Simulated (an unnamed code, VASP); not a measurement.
AlGa3N4 in VASP and in the unnamed code

Contents of INCAR:

```
SYSTEM = AlGa3N4
PREC = Accurate ; ENCUT = 520
EDIFF = 1E-6 ; ISMEAR = 0
SIGMA = 0.05 ; LREAL = .FALSE.
LASPH = .TRUE. ; NELM = 80
ALGO = Normal ; ISIF = 2
LWAVE = .FALSE. ; LCHARG = .TRUE.
GGA = CA ; LELF = .TRUE.
LVHAR = .TRUE. ; NBANDS = 41
```

The input KPOINTS:

```
regular mesh
0
G
  6 6 6
  0 0 0
```

File POSCAR:

```
AlGa3N4
1.0
    4.3679707085     -0.0657671110     -0.0657671110
   -0.0657671110      4.3679707085     -0.0657671110
   -0.0657671110     -0.0657671110      4.3679707085
Al Ga N
1 3 4
Direct
    0.0000000000      0.0000000000      0.0000000000
    0.5000000000      0.5000000000      0.0000000000
    0.5000000000      0.0000000000      0.5000000000
    0.0000000000      0.5000000000      0.5000000000
    0.7548078379      0.7548078379      0.2451921621
    0.7548078379      0.2451921621      0.7548078379
    0.2451921621      0.7548078379      0.7548078379
    0.2451921621      0.2451921621      0.2451921621
```

Input for the unnamed code:

```yaml
crystal:
  lattice:
    - [4.3679707085, -0.065767111, -0.065767111]
    - [-0.065767111, 4.3679707085, -0.065767111]
    - [-0.065767111, -0.065767111, 4.3679707085]
  atoms:
    - { symbol: Al, position: [0.0, 0.0, 0.0] }
    - { symbol: Ga, position: [0.5, 0.5, 0.0] }
    - { symbol: Ga, position: [0.5, 0.0, 0.5] }
    - { symbol: Ga, position: [0.0, 0.5, 0.5] }
    - { symbol: "N", position: [0.7548078379, 0.7548078379, 0.2451921621] }
    - { symbol: "N", position: [0.7548078379, 0.2451921621, 0.7548078379] }
    - { symbol: "N", position: [0.2451921621, 0.7548078379, 0.7548078379] }
    - { symbol: "N", position: [0.2451921621, 0.2451921621, 0.2451921621] }
basis:
  ecutwfc: 520.0
kpoints:
  mp_grid: { grid: [6, 6, 6] }
hamiltonian:
  xc: lda
  pseudopotentials: { kind: paw, paw: { folder: soft_1 } }
scf:
  occupations: { method: gaussian, width: 0.05 }
output:
  forces: true
  stress: true
  eigenvalues: true
```

Alike in both runs: task single point; functional LDA; k mesh 6 × 6 × 6; occupations gaussian, width 0.05 eV; no spin polarisation.

```csv
,VASP,unnamed code
version,VASP 6.6.1,unnamed code
potentials or method,"VASP PAW LDA potentials, release 64 (Al, Ga_d, N)","scalar-relativistic, plane waves, PAW"
plane-wave cutoff (eV),520,520
valence electrons in the cell,62,62
```

|  | VASP | unnamed code | unnamed code less VASP |
| --- | --- | --- | --- |
| gap on the k mesh at the Fermi level (eV) | 2.69 | 2.68 | -0.006 |
| least direct gap on the mesh (eV) | 2.69 | 2.68 | -0.006 |
| pressure (GPa) | 11.0 | 9.8 | -1.19 |
| traceless stress, the component that is largest in VASP (GPa) | 7.73 | 7.61 | -0.116 |
| rms of the force components (eV/Å) | 0.434 | 0.420 | -0.0142 |

The unnamed code warns that its potentials were made for another functional, while VASP's fit it. LDA's correlation is that of Perdew and Zunger in VASP and of Perdew and Wang (1992) in the unnamed code. Atom by atom the forces differ by 0.019 eV/Å (rms over components).

Cost of the runs:

- unnamed code: 7.1 s of wall time on 2 threads of an Arm Neoverse V2, started by `dft run input.yaml --threads 2 --pin off --max-ram 4096MiB --backend cpu --events-out ev --progress --plain --runs-dir out`.

Each time is that of a single run on a shared host, so it is rough. A run may also have computed things that aren't shown. The unnamed code was a development build. These times show the scale of the cost.
